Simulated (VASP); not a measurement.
# MnSn3 (Pm-3m) in VASP: a series of runs

The runs below take MnSn3 through single point, with PBEsol, r2SCAN.

All numbers are computed with VASP 6.6.1; they aren't measurements. Logs are shortened: lines on timing, memory, paths and dates and some standing lists are left out, and cuts for length are marked.

**1. The cell of the first run**

The structure is cubic, space group Pm-3m (No. 221). Conventional cell: a = 4.514 Å, b = 4.514 Å, c = 4.514 Å, α = 90.00°, β = 90.00°, γ = 90.00°. Within 4.2 Å of Sn (site symmetry 4/mmm) lie 8 Sn at 3.19 Å and 4 Mn at 3.19 Å. Within 4.2 Å of Mn (site symmetry m-3m) lie 12 Sn at 3.19 Å.

**2. Single point, PBEsol**

Contents of INCAR:

```
PREC     = Accurate       # precision mode
ENCUT    = 520            # plane-wave cutoff, eV
EDIFF    = 1E-6           # SCF threshold, eV
ISMEAR   = 0              # smearing method
SIGMA    = 0.1            # smearing width, eV
LREAL    = False          # projectors in reciprocal space
LASPH    = True           # aspherical terms in the spheres
NELM     = 80             # most SCF steps
ALGO     = Fast           # electronic algorithm
ISIF     = 2              # what is computed and relaxed
LWAVE    = False          # write WAVECAR
LCHARG   = False          # write CHGCAR
GGA      = PS             # functional
NBANDS   = 36             # bands
```

Contents of KPOINTS:

```
regular mesh
0
Gamma
  10 10 10
```

Contents of POSCAR:

```
MnSn3
1.0
    4.5142541880      0.0000000000      0.0000000000
    0.0000000000      4.5142541880      0.0000000000
    0.0000000000      0.0000000000      4.5142541880
Sn Mn
3 1
Direct
    0.0000000000      0.5000000000      0.5000000000
    0.5000000000      0.0000000000      0.5000000000
    0.5000000000      0.5000000000      0.0000000000
    0.0000000000      0.0000000000      0.0000000000
```

Potentials or basis: VASP PAW PBE potentials, release 64 (Sn_d, Mn_pv).

The run is started by

```console
$ cat potpaw_PBE.64/Sn_d/POTCAR potpaw_PBE.64/Mn_pv/POTCAR > POTCAR
$ mpirun -np 1 vasp_std > vasp.out
```

OUTCAR:

```text
PREC = Accurate
   ENCUT = 520
   EDIFF = 1E-6
   ISMEAR = 0
   LREAL = False
   LASPH = True
   NELM = 80
   ISIF = 2
   GGA = PS

 ion  position               nearest neighbor table
   1  0.000  0.500  0.500-   2 3.19   3 3.19   4 3.19   3 3.19   4 3.19   2 3.19   4 3.19   4 3.19
                             2 3.19   3 3.19   3 3.19   2 3.19
   2  0.500  0.000  0.500-   1 3.19   3 3.19   4 3.19   3 3.19   4 3.19   1 3.19   3 3.19   3 3.19
                             1 3.19   4 3.19   4 3.19   1 3.19
   3  0.500  0.500  0.000-   1 3.19   2 3.19   4 3.19   1 3.19   2 3.19   2 3.19   4 3.19   2 3.19
                             1 3.19   4 3.19   1 3.19   4 3.19
   4  0.000  0.000  0.000-   1 3.19   2 3.19   3 3.19   1 3.19   2 3.19   1 3.19   3 3.19   1 3.19
                             2 3.19   3 3.19   2 3.19   3 3.19

  LATTYP: Found a simple cubic cell.
 ALAT       =     4.5142541880

  Lattice vectors:

 A1 = (   4.5142541880,   0.0000000000,   0.0000000000)
 A2 = (   0.0000000000,   4.5142541880,   0.0000000000)
 A3 = (   0.0000000000,   0.0000000000,   4.5142541880)

Analysis of symmetry for initial positions (statically):
=====================================================================
 Subroutine PRICEL returns:
 Original cell was already a primitive cell.

 Routine SETGRP: Setting up the symmetry group for a
 simple cubic supercell.

 Subroutine GETGRP returns: Found 48 space group operations
 (whereof 48 operations were pure point group operations)
 out of a pool of 48 trial point group operations.

The static configuration has the point symmetry O_h .

Analysis of symmetry for dynamics (positions and initial velocities):
=====================================================================
 Subroutine PRICEL returns:
 Original cell was already a primitive cell.

 Routine SETGRP: Setting up the symmetry group for a
 simple cubic supercell.

 Subroutine GETGRP returns: Found 48 space group operations
 (whereof 48 operations were pure point group operations)
 out of a pool of 48 trial point group operations.

The dynamic configuration has the point symmetry O_h .

 Subroutine INISYM returns: Found 48 space group operations
 (whereof 48 operations are pure point group operations),
 and found     1 'primitive' translations

----------------------------------------------------------------------------------------

                                     Primitive cell

  volume of cell :      91.9937
[... 88 lines left out ...]
   LNONCOLLINEAR =      F non collinear calculations
   LSORBIT =      F    spin-orbit coupling
   LASPH  =      T    aspherical Exc in radial PAW
   ENCUT  =  520.0 eV  38.22 Ry    6.18 a.u.   8.39  8.39  8.39*2*pi/ulx,y,z
   NELM   =     80;   NELMIN=  2; NELMDL= -5     # of ELM steps
   EDIFF  = 0.1E-05   stopping-criterion for ELM
   LREAL  =      F    real-space projection
   EDIFFG = 0.1E-04   stopping-criterion for IOM
   NSW    =      0    number of steps for IOM
   IBRION =     -1    ionic relax: 0-MD 1-quasi-New 2-CG
   NFREE  =      0    steps in history (QN), initial steepest desc. (CG)
   ISIF   =      2    stress and relaxation
   ISYM   =      2    0-nonsym 1-usesym 2-fastsym
   POTIM  = 0.5000    time-step for ionic-motion
   TEBEG  =    0.0;   TEEND  =   0.0 temperature during run
   PSTRESS=    0.0 pullay stress
   NELECT =      55.0000    total number of electrons
   NUPDOWN=      -1.0000    fix difference up-down
   EMIN   =  10.00;   EMAX   =-10.00  energy-range for DOS
   EFERMI =   0.00;   METHOD = LEGACY
   ISMEAR =     0;   SIGMA  =   0.10  broadening in eV -4-tet -1-fermi 0-gaus
   EFERMI_NEDOS =   21; number of points for ismear=-14 and -15
   IALGO  =     68    algorithm
   IMIX   =      4    mixing-type and parameters
     AMIX     =   0.40;   BMIX     =  1.00
     AMIX_MAG =   1.60;   BMIX_MAG =  1.00
  volume/ion in A,a.u.               =      23.00       155.20
  Fermi-wavevector in a.u.,A,eV,Ry     =   1.379144  2.606205 25.878813  1.902039
  Thomas-Fermi vector in A             =   2.504141
   LORBIT       =      0    0 simple, 1 ext, 2 COOP (PROOUT), +10 PAW based schemes
   GGA     = PS    functional components
   LHFCALC =     F    Hartree Fock is set to
   AEXX    =    0.0000 exact exchange contribution
   IVDW    =     0    specifies the selected vdW correction
   LEPSILON=     F    determine dielectric tensor
   LRPA    =     F    only Hartree local field effects (RPA)
 non-spin polarized calculation
 RMM-DIIS sequential band-by-band and
 Gauss-broadening in eV      SIGMA  =   0.10
  energy-cutoff  :      520.00
  volume of cell :       91.99
 maximum number of plane-waves:      2517
 NGX is ok and might be reduce to    36
   NGX = 17   NGY = 17   NGZ = 17

 number of electron      55.0000040 magnetization

 Free energy of the ion-electron system (eV)
  ---------------------------------------------------
  ext. energy  EPLUGINS =         0.00000000
  ---------------------------------------------------
  free energy    TOTEN  =       -19.58796664 eV

  energy without entropy =      -19.53959282  energy(sigma->0) =      -19.56377973

 E-fermi :   8.3105     XC(G=0): -11.0194

 val. band max:        8.3097560222   @ k =   0.3000   0.2000   0.2000
 cond. band min:       8.3110633106   @ k =   0.4000   0.3000   0.3000
 fundamental gap:      0.0013072884
 Fermi energy:         8.3105466413

 k-point     1 :       0.0000    0.0000    0.0000
  band No.  band energies     occupation
      1     -38.9641      2.00000
      2     -38.9641      2.00000
      3     -38.9641      2.00000
      4     -13.2529      2.00000
      5     -13.2529      2.00000
      6     -13.2529      2.00000
[... 925 lines left out ...]
     35      12.1286      0.00000
     36      13.1850      0.00000

 [... further k-points ...]
[... 5 lines left out ...]
  --------------------------------------------------------------------------------------
  -------------------------------------------------------------------------------------
  Total       -3.8072988     -3.8072988     -3.8072988      0.0000000      0.0000000     -0.0000000
  in kB      -66.3085475    -66.3085475    -66.3085475      0.0000000      0.0000000     -0.0000000
  external PRESSURE =     -66.3085475 kB  Pullay stress =       0.0000000 kB

 VOLUME and BASIS-vectors are now :
 -----------------------------------------------------------------------------
  energy-cutoff  :      520.00
  volume of cell :       91.99
      direct lattice vectors                 reciprocal lattice vectors
     4.514254188  0.000000000  0.000000000     0.221520534  0.000000000  0.000000000
     0.000000000  4.514254188  0.000000000     0.000000000  0.221520534  0.000000000
     0.000000000  0.000000000  4.514254188     0.000000000  0.000000000  0.221520534

 POSITION                                       TOTAL-FORCE (eV/Angst)
 -----------------------------------------------------------------------------------
      0.00000      2.25713      2.25713         0.000000      0.000000      0.000000
      2.25713      0.00000      2.25713         0.000000      0.000000      0.000000
      2.25713      2.25713      0.00000         0.000000      0.000000      0.000000
      0.00000      0.00000      0.00000         0.000000      0.000000      0.000000
 -----------------------------------------------------------------------------------
    total drift:                                0.000000      0.000000      0.000000

  FREE ENERGIE OF THE ION-ELECTRON SYSTEM (eV)
  ---------------------------------------------------
  free  energy   TOTEN  =       -19.5879666411 eV

  energy  without entropy=      -19.5395928186  energy(sigma->0) =      -19.56377973
```

It took 2 min on 1 thread of Intel Xeon 6975P-C (Granite Rapids), shared host; peak memory 0.3 GiB.

Results:

```
Free energy            : -19.5880 eV
Pressure               : -6.6 GPa
Band gap on the k mesh : zero (an odd number of electrons rules out a gap without spin polarisation)
```

Levels at points of the mesh, in eV from the Fermi level:
```
           k point  band 26  band 27  band 28  band 29  band 30  band 31
(0.00, 0.00, 0.00)    -0.32    -0.32     0.21     0.21     0.45     2.94
(0.50, 0.00, 0.00)    -0.30    -0.24    -0.24     0.53     0.63     0.63
(0.50, 0.50, 0.00)    -0.18    -0.13     0.20     0.53     1.09     1.09
(0.50, 0.50, 0.50)    -0.63    -0.05    -0.05     0.24     0.24     0.24
```

Caveat: the cell stands under tension; the PAW data sets were made with another functional, which shifts forces and pressure a little; spin-orbit coupling is left out, which moves the levels of the heavy elements; the run has no spin polarisation. Spin polarisation is off, so any magnetic state and its effect on volume and gap are missing.

**3. Single point, PBEsol, collinear spin, ferromagnetic start**

This run uses another cell than the first one, of 22.90 Å³/atom.

Contents of INCAR:

```
SYSTEM = MnSn3
  ALGO = Normal
  EDIFF = 1E-7
  ENCUT = 520
  GGA = PS
  ISIF = 2
  ISMEAR = 0
  ISPIN = 2
  LASPH = .TRUE.
  LCHARG = .FALSE.
  LMAXMIX = 4
  LORBIT = 11
  LREAL = .FALSE.
  LWAVE = .FALSE.
  MAGMOM = 0 0 0 4.05
  NBANDS = 40
  NELM = 150
  PREC = Accurate
  SIGMA = 0.1
```

Contents of KPOINTS:

```
k-points
0
G
  6 6 6
  0 0 0
```

Contents of POSCAR:

```
MnSn3
1.0
    4.5078322324      0.0000000000      0.0000000000
    0.0000000000      4.5078322324      0.0000000000
    0.0000000000      0.0000000000      4.5078322324
Sn Mn
3 1
Direct
    0.0000000000      0.5000000000      0.5000000000
    0.5000000000      0.0000000000      0.5000000000
    0.5000000000      0.5000000000      0.0000000000
    0.0000000000      0.0000000000      0.0000000000
```

Potentials or basis: VASP PAW PBE potentials, release 64 (Sn_d, Mn_pv).

The run is started by

```console
$ cat potpaw_PBE.64/Sn_d/POTCAR potpaw_PBE.64/Mn_pv/POTCAR > POTCAR
$ mpirun -np 1 vasp_std > vasp.out
```

Wall time 84 s (1 thread of Intel Xeon 6975P-C (Granite Rapids), shared host); peak memory 0.3 GiB.

It converged, with:

- Free energy: -21.3706 eV
- Pressure: 0.2 GPa
- Net moment: 4.07 μB per cell
- Site moments: Sn -0.03; Mn +3.91 μB
- Valence electrons inside the program's atomic spheres: Sn 12.26; Mn 11.36

Levels at points of the mesh, in eV from the Fermi level:
Spin up:
```csv
k point,band 27,band 28,band 29,band 30,band 31,band 32
"(0.00, 0.00, 0.00)",-2.89,-2.18,-2.18,-0.38,2.72,2.72
"(0.50, 0.00, 0.00)",-0.96,-0.96,-0.67,-0.67,-0.48,0.45
"(0.50, 0.50, 0.00)",-2.61,-0.26,0.05,0.71,0.71,1.25
"(0.50, 0.50, 0.50)",-2.79,-2.35,-2.35,-2.35,-1.76,6.92
```
Spin down:
```tsv
k point	band 23	band 24	band 25	band 26	band 27	band 28
(0.00, 0.00, 0.00)	-3.48	-3.48	0.41	0.45	0.45	0.45
(0.50, 0.00, 0.00)	-2.49	-1.45	-0.53	-0.53	-0.23	0.48
(0.50, 0.50, 0.00)	-1.12	-1.12	-0.57	0.06	0.55	0.71
(0.50, 0.50, 0.50)	-4.32	-4.32	-4.32	-0.74	0.84	0.84
```

Caveat: the PAW data sets were made with another functional, which shifts forces and pressure a little; spin-orbit coupling is left out, which moves the levels of the heavy elements.

**4. Single point, r2SCAN**

Contents of POSCAR:

```
MnSn3
1.0
    4.5142541880      0.0000000000      0.0000000000
    0.0000000000      4.5142541880      0.0000000000
    0.0000000000      0.0000000000      4.5142541880
Sn Mn
3 1
Direct
    0.0000000000      0.5000000000      0.5000000000
    0.5000000000      0.0000000000      0.5000000000
    0.5000000000      0.5000000000      0.0000000000
    0.0000000000      0.0000000000      0.0000000000
```

Contents of INCAR.step1:

```
  ALGO = Normal
  EDIFF = 1E-4
  ENCUT = 520
  GGA = PE
  ISMEAR = 0
  LASPH = T
  LCHARG = F
  LREAL = F
  LWAVE = T
  NBANDS = 36
  NELM = 80
  PREC = Accurate
  SIGMA = 0.1
```

Contents of INCAR.step2:

```
  ALGO = Normal
  EDIFF = 1E-6
  ENCUT = 520
  ISIF = 2
  ISMEAR = 0
  ISTART = 1
  LASPH = T
  LCHARG = F
  LMIXTAU = T
  LREAL = F
  LWAVE = F
  METAGGA = R2SCAN
  NBANDS = 36
  NELM = 80
  PREC = Accurate
  SIGMA = 0.1
```

Contents of KPOINTS:

```
k-points
0
Gamma
  10 10 10
```

The run is started by

```console
$ cat potpaw_PBE.64/Sn_d/POTCAR potpaw_PBE.64/Mn_pv/POTCAR > POTCAR
$ cp INCAR.step1 INCAR
$ mpirun -np 1 vasp_std > vasp.out
$ cp INCAR.step2 INCAR
$ mpirun -np 1 vasp_std > vasp.out
```

It took 4.4 min on 1 thread of Intel Xeon 6975P-C (Granite Rapids), shared host; peak memory 0.31 GiB.

The run converged. Its results:

```
Free energy            : -85.0676 eV
Pressure               : -5.1 GPa
Band gap on the k mesh : zero (an odd number of electrons rules out a gap without spin polarisation)
```

Levels at points of the mesh, in eV from the Fermi level:
```
           k point  band 24  band 25  band 26  band 27  band 28  band 29  band 30  band 31  band 32  band 33
(0.00, 0.00, 0.00)    -3.60    -0.23    -0.23    -0.23    -0.03    -0.03     0.59     2.99     2.99     2.99
(0.50, 0.00, 0.00)    -1.82    -0.67    -0.44    -0.44    -0.21     0.58     0.71     0.71     0.82     2.34
(0.50, 0.50, 0.00)    -1.41    -0.60    -0.47    -0.45     0.07     0.69     1.19     1.19     2.32     2.32
(0.50, 0.50, 0.50)    -4.32    -4.32    -0.70    -0.37    -0.37     0.38     0.38     0.38     7.42     7.42
```

Caveat: the cell stands under tension; the PAW data sets were made with another functional, which shifts forces and pressure a little; spin-orbit coupling is left out, which moves the levels of the heavy elements; the run has no spin polarisation.

(Part 1 of 2 ends here.)
